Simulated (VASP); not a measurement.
Set up this calculation in VASP 6.6.1, as the native input.

```yaml
Task: single point
Functional: PBE
Potentials_or_basis: VASP PAW PBE potentials, release 64 (Zn, S)
Cutoff: 500 eV
k_mesh: 6 × 4 × 6
Occupations: gaussian, width 0.1 eV
Spin: no spin polarisation
Dipole_correction: no
Further_INCAR_settings: ALGO = Normal; EDIFF = 1e-06; NBANDS = 26
```

The structure of ZnS lies in POSCAR:

```
ZnS
1.0
    3.8492408522      0.0000000000      0.0000000000
    0.0000000000      5.4436486850      0.0000000000
    0.0000000000      0.0000000000      3.8492408844
Zn S
2 2
Direct
    0.0000000000      0.0000000000      0.0000000000
    0.5000000000      0.5000000000      0.5000048000
    0.5000000000      0.2500000000      0.0000000000
    0.0000000000      0.7500000000      0.5000048000
```

These files were run (other wordings do the same):

INCAR

```
ALGO = Normal ; EDIFF = 1E-6
ENCUT = 500 ; GGA = PE
GGA_COMPAT = F ; ISIF = 2
ISMEAR = 0 ; LASPH = T
LCHARG = F ; LREAL = F
LWAVE = F ; NBANDS = 26
NELM = 120 ; PREC = Accurate
SIGMA = 0.1
```

KPOINTS

```
k-points
0
Gamma
  6 4 6
```

Potentials or basis: VASP PAW PBE potentials, release 64 (Zn, S).

Run with:

```console
$ cat potpaw_PBE.64/Zn/POTCAR potpaw_PBE.64/S/POTCAR > POTCAR
$ mpirun -np 1 vasp_std > vasp.out
```

Results of the run:

* Pressure: 0.1 GPa
* Band gap on the k mesh: 2.02 eV

It took 35 s on 1 thread of AMD EPYC 7R13 Processor (Zen 3), on a shared host, peak memory 0.17 GiB.
